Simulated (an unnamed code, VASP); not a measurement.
**Two plane-wave programs on BiN3**

```
Bi N
1.0
     0.00000    2.78582    2.78582
     2.78582    0.00000    2.78582
     2.78582    2.78582    0.00000
Bi N
1 3
Cartesian
  0.0000 0.0000 0.0000
  2.7858 2.7858 2.7858
  1.3929 1.3929 1.3929
  4.1787 4.1787 4.1787
```

Alike in both runs: task relaxation of cell and atoms; functional r2SCAN; k mesh 6 × 6 × 6; occupations tetrahedron; no spin polarisation.

```csv
,VASP,unnamed code
version,VASP 6.6.1,unnamed code
potentials or method,"VASP PAW PBE potentials, release 64 (Bi_d, N), cutoff 660 eV",PAW plane waves
valence electrons in the cell,30,30
```

```tsv
	VASP	unnamed code	unnamed code less VASP
gap on the k mesh at the Fermi level, each at its own relaxed structure (eV)	none	none	-
relaxed volume (Å³/atom)	11.21	11.16	-0.047
relaxed cell length with the largest relative difference (Å)	3.988	3.982	-0.0056
```

VASP's potentials were made for PBE, not for r2SCAN. A gap of «none» marks a metal or a gap that the smearing closes. The unnamed code's warnings: band table not solved further, forces under tetrahedra, tetrahedron derivatives may miss energy slope.

Neither program's run includes spin-orbit coupling.

Run times:

- unnamed code: 17 s of wall time on 1 thread of an Intel Xeon Platinum 8259CL (Skylake/Cascade Lake), started by `dft run input.yaml --threads 1 --pin off --max-ram 2560MiB --backend cpu --events-out ev --progress --plain --runs-dir out`.

Each run was timed once on a host shared with other jobs, which can slow it. The unnamed code's time covers its whole relaxation, of 5 steps. The unnamed code was a development build.
